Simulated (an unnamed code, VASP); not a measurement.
# HfTi2Si2: VASP beside the unnamed code

```
Hf Ti Si
1.0
     5.11559    0.00000    0.00000
     0.00000    5.11559    0.00000
     0.00000    0.00000    5.06438
Hf Ti Si
1 2 2
Direct
  0.00000 0.00000 0.00000
  0.00000 0.50000 0.00000
  0.50000 0.00000 0.00000
  0.50000 0.50000 0.00000
  0.00000 0.00000 0.50000
```

Alike in both runs: functional PBE; k mesh 8 × 8 × 8; occupations gaussian, width 0.1 eV; no spin polarisation.

The unnamed code relaxed the structure, and its values are those at the end. VASP's run is a single point on that final structure, the one shown.

|  | VASP | unnamed code |
| --- | --- | --- |
| version | VASP 6.6.1 | unnamed code |
| potentials or method | VASP PAW PBE potentials, release 64 (Hf_pv, Ti_sv, Si) | scalar-relativistic, plane waves, PAW |
| plane-wave cutoff (eV) | 520 | 420 |
| valence electrons in the cell | 42 | 58 |

|  | VASP | unnamed code | unnamed code less VASP |
| --- | --- | --- | --- |
| gap on the k mesh at the Fermi level (eV) | none | none | - |
| pressure (GPa) | 0.0 | 0.0 | 0.00 |

A gap of «none» marks a metal or a gap that the smearing closes. VASP's potentials hold 42 valence electrons a cell and the unnamed code's 58, so a difference there can come from the potentials and not from the codes.

Spin-orbit coupling is off throughout.

Cost of the runs:

|  | VASP | unnamed code |
| --- | --- | --- |
| wall time | not given | 89 s |
| run on | 1 core | 1 thread |
| processor | Intel Xeon 6975P-C (Granite Rapids) | Arm Neoverse V2 |
| launch command | `mpirun -np 1 vasp_std > vasp.out` | `dft run input.yaml --threads 1 --pin off --max-ram 2560MiB --backend cpu --events-out ev --progress --plain --runs-dir out` |

Each run was timed once on a host shared with other jobs, which can slow it. The unnamed code's time covers its whole relaxation, of 4 steps. The unnamed code was a development build. These times show the scale of the cost.
